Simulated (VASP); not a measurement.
# Sb2TeO4 (P-3m1) in VASP: single point with PBE

Aim: the single point of Sb2TeO4 with PBE.

Program: VASP 6.6.1. These are calculated values, not measurements. Logs are shortened: lines on timing, memory, paths and dates and some standing lists are left out, and cuts for length are marked.

## Step 1: The cell of the first run

The structure is trigonal, space group P-3m1 (No. 164). Conventional cell: a = 6.065 Å, b = 6.065 Å, c = 4.014 Å, α = 90.00°, β = 90.00°, γ = 120.00°. Within 2.6 Å of Sb (site symmetry 3m) lie 3 O at 1.99 Å. Te (site symmetry -3m) has 2 O at 2.01 Å within 2.7 Å. O (site symmetry 2/m) has 2 Sb at 1.99 Å within 2.6 Å. Within 2.7 Å of O (site symmetry -3m) lie 2 Te at 2.01 Å.

The cell was generated, and may not be a known phase.

## Step 2: Single point, PBE

INCAR

```
SYSTEM = Sb2TeO4
  ALGO = Normal
  EDIFF = 1E-6
  ENCUT = 600
  GGA = PE
  GGA_COMPAT = .False.
  ISIF = 2
  ISMEAR = 0
  LASPH = .True.
  LCHARG = .False.
  LREAL = .False.
  LWAVE = .False.
  NBANDS = 29
  NELM = 120
  PREC = Accurate
  SIGMA = 0.1
```

KPOINTS

```
k-points
0
Gamma
  3 3 4
  0 0 0
```

POSCAR

```
Sb2TeO4
1.0
    6.0654453837      0.0000000000      0.0000000000
   -3.0327226919      5.2528297876      0.0000000000
    0.0000000000      0.0000000000      4.0136193268
Sb Te O
2 1 4
Direct
    0.3333333333      0.6666666667      0.2356282653
    0.6666666667      0.3333333333      0.7643717347
    0.0000000000      0.0000000000      0.5000000000
    0.5000000000      0.0000000000      0.0000000000
    0.0000000000      0.5000000000      0.0000000000
    0.5000000000      0.5000000000      0.0000000000
    0.0000000000      0.0000000000      0.0000000000
```

Potentials or basis: VASP PAW PBE potentials, release 64 (Sb, Te, O).

The run is started by

```console
cat potpaw_PBE.64/Sb/POTCAR potpaw_PBE.64/Te/POTCAR potpaw_PBE.64/O/POTCAR > POTCAR
mpirun -np 1 vasp_std > vasp.out
```

OUTCAR:

```text
SYSTEM = Sb2TeO4
   EDIFF = 1E-6
   ENCUT = 600
   GGA = PE
   ISIF = 2
   ISMEAR = 0
   LASPH = .True.
   LREAL = .False.
   NELM = 120
   PREC = Accurate

 ion  position               nearest neighbor table
   1  0.333  0.667  0.236-   5 1.99   4 1.99   6 1.99   3 3.66   3 3.66   3 3.66
   2  0.667  0.333  0.764-   5 1.99   4 1.99   6 1.99   3 3.66   3 3.66   3 3.66
   3  0.000  0.000  0.500-   7 2.01   7 2.01   1 3.66   2 3.66   2 3.66   1 3.66   2 3.66   1 3.66

   4  0.500  0.000  0.000-   1 1.99   2 1.99
   5  0.000  0.500  0.000-   1 1.99   2 1.99
   6  0.500  0.500  0.000-   1 1.99   2 1.99
   7  0.000  0.000  0.000-   3 2.01   3 2.01

  LATTYP: Found a hexagonal cell.
 ALAT       =     6.0654453837
 C/A-ratio  =     0.6617188142

  Lattice vectors:

 A1 = (   6.0654453837,   0.0000000000,   0.0000000000)
 A2 = (  -3.0327226919,   5.2528297876,   0.0000000000)
 A3 = (   0.0000000000,   0.0000000000,   4.0136193268)

Analysis of symmetry for initial positions (statically):
=====================================================================
 Subroutine PRICEL returns:
 Original cell was already a primitive cell.

 Routine SETGRP: Setting up the symmetry group for a
 hexagonal supercell.

 Subroutine GETGRP returns: Found 12 space group operations
 (whereof 12 operations were pure point group operations)
 out of a pool of 24 trial point group operations.

The static configuration has the point symmetry D_3d.

Analysis of symmetry for dynamics (positions and initial velocities):
=====================================================================
 Subroutine PRICEL returns:
 Original cell was already a primitive cell.

 Routine SETGRP: Setting up the symmetry group for a
 hexagonal supercell.

 Subroutine GETGRP returns: Found 12 space group operations
 (whereof 12 operations were pure point group operations)
 out of a pool of 24 trial point group operations.

The dynamic configuration has the point symmetry D_3d.

 Subroutine INISYM returns: Found 12 space group operations
 (whereof 12 operations are pure point group operations),
 and found     1 'primitive' translations

----------------------------------------------------------------------------------------

                                     Primitive cell

  volume of cell :     127.8769

  direct lattice vectors                    reciprocal lattice vectors
     6.065445384  0.000000000  0.000000000     0.164868355  0.095186789  0.000000000
    -3.032722692  5.252829788  0.000000000     0.000000000  0.190373578  0.000000000
     0.000000000  0.000000000  4.013619327     0.000000000  0.000000000  0.249151680

  length of vectors
     6.065445384  6.065445384  4.013619327     0.190373578  0.190373578  0.249151680

  position of ions in fractional coordinates (direct lattice)
     0.333333333  0.666666667  0.235628265
     0.666666667  0.333333333  0.764371735
     0.000000000  0.000000000  0.500000000
     0.500000000  0.000000000  0.000000000
     1.000000000  0.500000000  0.000000000
     0.500000000  0.500000000  0.000000000
     0.000000000  0.000000000  0.000000000

  ion indices of the primitive-cell ions
   primitive index   ion index
                 1           1
                 2           2
                 3           3
                 4           4
                 5           5
                 6           6
                 7           7

----------------------------------------------------------------------------------------

 KPOINTS: k-points

Automatic generation of k-mesh.
 Grid dimensions read from file:
 generate k-points for:    3    3    4

 Generating k-lattice:

  Cartesian coordinates                     Fractional coordinates (reciprocal lattice)
     0.054956118  0.031728930  0.000000000     0.333333333  0.000000000  0.000000000
     0.000000000  0.063457859  0.000000000     0.000000000  0.333333333  0.000000000
     0.000000000  0.000000000  0.062287920     0.000000000  0.000000000  0.250000000

  Length of vectors
     0.063457859  0.063457859  0.062287920

  Shift w.r.t. Gamma in fractional coordinates (k-lattice)
     0.000000000  0.000000000  0.000000000

 Subroutine IBZKPT returns following result:
 ===========================================

 Found     10 irreducible k-points:

 Following reciprocal coordinates:
            Coordinates               Weight
  0.000000  0.000000  0.000000      1.000000
  0.333333 -0.000000  0.000000      6.000000
  0.333333  0.333333  0.000000      2.000000
  0.000000  0.000000  0.250000      2.000000
  0.333333 -0.000000  0.250000      6.000000
  0.000000  0.333333  0.250000      6.000000
  0.333333  0.333333  0.250000      4.000000
  0.000000  0.000000  0.500000      1.000000
  0.333333 -0.000000  0.500000      6.000000
  0.333333  0.333333  0.500000      2.000000
   k-points           NKPTS =     10   k-points in BZ     NKDIM =     10   number of bands    NBANDS=     29
   number of dos      NEDOS =    301   number of ions     NIONS =      7
   total plane-waves  NPLWV =  73728
   dimension x,y,z NGX =    48 NGY =   48 NGZ =   32
   dimension x,y,z NGXF=    96 NGYF=   96 NGZF=   64
   ions per type =               2   1   4
   NGX,Y,Z   is equivalent  to a cutoff of  13.16, 13.16, 13.25 a.u.
   NGXF,Y,Z  is equivalent  to a cutoff of  26.31, 26.31, 26.51 a.u.
 SYSTEM =  Sb2TeO4
   PREC   = accura    normal or accurate (medium, high low for compatibility)
   ISTART =      0    job   : 0-new  1-cont  2-samecut
   ICHARG =      2    charge: 1-file 2-atom 10-const
   ISPIN  =      1    spin polarized calculation?
   LNONCOLLINEAR =      F non collinear calculations
   LSORBIT =      F    spin-orbit coupling
   LASPH  =      T    aspherical Exc in radial PAW
   ENCUT  =  600.0 eV  44.10 Ry    6.64 a.u.  12.11 12.11  8.02*2*pi/ulx,y,z
   NELM   =    120;   NELMIN=  2; NELMDL= -5     # of ELM steps
   EDIFF  = 0.1E-05   stopping-criterion for ELM
   LREAL  =      F    real-space projection
   EDIFFG = 0.1E-04   stopping-criterion for IOM
   NSW    =      0    number of steps for IOM
   IBRION =     -1    ionic relax: 0-MD 1-quasi-New 2-CG
   NFREE  =      0    steps in history (QN), initial steepest desc. (CG)
   ISIF   =      2    stress and relaxation
   ISYM   =      2    0-nonsym 1-usesym 2-fastsym
   POTIM  = 0.5000    time-step for ionic-motion
   TEBEG  =    0.0;   TEEND  =   0.0 temperature during run
   PSTRESS=    0.0 pullay stress
   NELECT =      40.0000    total number of electrons
   NUPDOWN=      -1.0000    fix difference up-down
   EMIN   =  10.00;   EMAX   =-10.00  energy-range for DOS
   EFERMI =   0.00;   METHOD = LEGACY
   ISMEAR =     0;   SIGMA  =   0.10  broadening in eV -4-tet -1-fermi 0-gaus
   EFERMI_NEDOS =   21; number of points for ismear=-14 and -15
   IALGO  =     38    algorithm
   IMIX   =      4    mixing-type and parameters
     AMIX     =   0.40;   BMIX     =  1.00
     AMIX_MAG =   1.60;   BMIX_MAG =  1.00
  volume/ion in A,a.u.               =      18.27       123.28
  Fermi-wavevector in a.u.,A,eV,Ry     =   1.111299  2.100050 16.802985  1.234985
  Thomas-Fermi vector in A             =   2.247860
   LORBIT       =      0    0 simple, 1 ext, 2 COOP (PROOUT), +10 PAW based schemes
   GGA     = PE    functional components
   LHFCALC =     F    Hartree Fock is set to
   AEXX    =    0.0000 exact exchange contribution
   IVDW    =     0    specifies the selected vdW correction
   LEPSILON=     F    determine dielectric tensor
   LRPA    =     F    only Hartree local field effects (RPA)
 non-spin polarized calculation
 Gauss-broadening in eV      SIGMA  =   0.10
  energy-cutoff  :      600.00
  volume of cell :      127.88
 maximum number of plane-waves:      4288
   NGX = 25   NGY = 25   NGZ = 17

 number of electron      40.0000012 magnetization

 Free energy of the ion-electron system (eV)
  ---------------------------------------------------
  ext. energy  EPLUGINS =         0.00000000
  ---------------------------------------------------
  free energy    TOTEN  =       -36.77872840 eV

  energy without entropy =      -36.76181791  energy(sigma->0) =      -36.77027316

 E-fermi :   4.8705     XC(G=0):  -9.6170

 val. band max:        4.7090414079   @ k =   0.3333  -0.0000   0.5000
 cond. band min:       4.9214019220   @ k =   0.3333   0.3333   0.2500
 fundamental gap:      0.2123605141
 Fermi energy:         4.8704607612

 k-point     1 :       0.0000    0.0000    0.0000
  band No.  band energies     occupation
      1     -14.2569      2.00000
      2     -13.6103      2.00000
      3     -12.8198      2.00000
      4     -12.8198      2.00000
      5      -6.0676      2.00000
      6      -3.7994      2.00000
[... 21 lines left out ...]
     28      12.6195      0.00000
     29      13.2206      0.00000

 k-point     2 :       0.3333   -0.0000    0.0000
  band No.  band energies     occupation
      1     -14.0158      2.00000
      2     -13.6555      2.00000
      3     -13.1455      2.00000
      4     -12.8239      2.00000
      5      -5.2865      2.00000
      6      -3.7413      2.00000
[... 21 lines left out ...]
     28      12.4124      0.00000
     29      13.4166      0.00000

 k-point     3 :       0.3333    0.3333    0.0000
  band No.  band energies     occupation
      1     -13.7885      2.00000
      2     -13.5577      2.00000
      3     -13.5577      2.00000
      4     -12.7998      2.00000
      5      -4.1798      2.00000
      6      -4.1798      2.00000
[... 190 lines left out ...]
      5      -7.1681      2.00000
      6      -5.2812      2.00000
[... 21 lines left out ...]
     28      11.1950      0.00000
     29      14.0068      0.00000

 k-point    10 :       0.3333    0.3333    0.5000
  band No.  band energies     occupation
      1     -13.4898      2.00000
      2     -13.4769      2.00000
      3     -13.4769      2.00000
      4     -12.7554      2.00000
      5      -7.1242      2.00000
      6      -4.2767      2.00000
[... 21 lines left out ...]
     28      10.5434      0.00000
     29      13.8427      0.00000

------------------------ aborting loop because EDIFF is reached ----------------------------------------

  FORCE on cell =-STRESS in cart. coord.  units (eV):
  Direction    XX          YY          ZZ          XY          YZ          ZX
  --------------------------------------------------------------------------------------
  -------------------------------------------------------------------------------------
  Total        0.3637827      0.3637827      1.9672507     -0.0000000      0.0000000      0.0000000
  in kB        4.5578538      4.5578538     24.6477962     -0.0000000      0.0000000      0.0000000
  external PRESSURE =      11.2545012 kB  Pullay stress =       0.0000000 kB

 VOLUME and BASIS-vectors are now :
 -----------------------------------------------------------------------------
  energy-cutoff  :      600.00
  volume of cell :      127.88
      direct lattice vectors                 reciprocal lattice vectors
     6.065445384  0.000000000  0.000000000     0.164868355  0.095186789  0.000000000
    -3.032722692  5.252829788  0.000000000     0.000000000  0.190373578  0.000000000
     0.000000000  0.000000000  4.013619327     0.000000000  0.000000000  0.249151680

 POSITION                                       TOTAL-FORCE (eV/Angst)
 -----------------------------------------------------------------------------------
     -0.00000      3.50189      0.94572        -0.000000      0.000000     -0.017754
      3.03272      1.75094      3.06790        -0.000000      0.000000      0.017754
      0.00000      0.00000      2.00681         0.000000      0.000000     -0.000000
      3.03272      0.00000      0.00000         0.000000      0.000000     -0.000000
     -1.51636      2.62641      0.00000         0.000000      0.000000     -0.000000
      1.51636      2.62641      0.00000         0.000000      0.000000     -0.000000
      0.00000      0.00000      0.00000         0.000000      0.000000     -0.000000
 -----------------------------------------------------------------------------------
    total drift:                               -0.000000      0.000000      0.000000

  FREE ENERGIE OF THE ION-ELECTRON SYSTEM (eV)
  ---------------------------------------------------
  free  energy   TOTEN  =       -36.7787284036 eV

  energy  without entropy=      -36.7618179150  energy(sigma->0) =      -36.77027316
```

Run time: 58 s. Hardware: 1 thread of Intel Xeon (Emerald Rapids), shared host; peak memory 0.28 GiB.

Results:

* Free energy: -36.7787 eV
* Pressure: 1.1 GPa
* Largest force: 0.018 eV/Å
* Band gap on the k mesh: zero (bands 20 and 21 overlap by 1.78 eV)

Forces on the atoms (eV/Å):
```
Sb   0.000  0.000 -0.018
Sb   0.000  0.000  0.018
Te   0.000  0.000  0.000
O    0.000  0.000  0.000
O    0.000  0.000  0.000
O    0.000  0.000  0.000
O    0.000  0.000  0.000
```

Stress tensor (GPa, compression positive):
```
0.46 0.00 0.00
0.00 0.46 0.00
0.00 0.00 2.46
```

Levels at points of the mesh, in eV from the Fermi level:
```tsv
k point	band 16	band 17	band 18	band 19	band 20	band 21	band 22	band 23	band 24	band 25
(0.00, 0.00, 0.00)	-1.69	-1.69	-1.69	-0.88	0.60	0.60	1.53	1.53	3.01	7.22
(0.00, 0.00, 0.50)	-1.86	-1.64	-1.54	-1.54	-0.74	0.27	1.69	3.46	4.20	4.20
```

Caveat: the k points lie up to 0.40 Å⁻¹ apart, too coarse for converged energies and pressures of a metal; spin-orbit coupling is left out, which moves the levels of the heavy elements.

The gap in the log of VASP goes by the Fermi energy; the results here count the filled bands.